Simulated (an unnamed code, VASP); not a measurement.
## One calculation of NbMo2S6, two programs

```
Nb Mo S
1.0
     3.23957    0.00000    0.00000
    -1.61979    2.80555    0.00000
     0.00000    0.00000   27.91967
Nb Mo S
1 2 6
Direct
  0.66667 0.33333 0.00000
  0.33333 0.66667 0.75322
  0.33333 0.66667 0.24678
  0.33333 0.66667 0.05726
  0.66667 0.33333 0.80852
  0.66667 0.33333 0.30212
  0.33333 0.66667 0.94274
  0.66667 0.33333 0.69788
  0.66667 0.33333 0.19148
```

Alike in both runs: task single point; functional PBE; k mesh 12 × 12 × 2; occupations gaussian, width 0.1 eV; no spin polarisation.

```csv
,VASP,unnamed code
version,VASP 6.6.1,unnamed code
potentials or method,"VASP PAW PBE potentials, release 64 (Nb_sv, Mo_sv, S)","scalar-relativistic, plane waves, PAW"
plane-wave cutoff (eV),500,420
valence electrons in the cell,77,77
```

```csv
,VASP,unnamed code,unnamed code less VASP
gap on the k mesh at the Fermi level (eV),none,none,-
rms of the force components (eV/Å),0.011,0.001,-0.0102
```

Atom by atom the forces differ by 0.011 eV/Å (rms over components). A gap of «none» marks a metal or a gap that the smearing closes. The unnamed code's warnings: xc potential rough in thin density.

Run times:

- unnamed code: 7.1 min of wall time on 1 thread of an Arm Neoverse V1, started by `dft run input.yaml --threads 1 --pin off --max-ram 2560MiB --backend cpu --events-out ev --progress --plain --runs-dir out`.

Each run was timed once on a shared host, so it is rough. A time includes anything else that the run computed. The unnamed code was a development build.
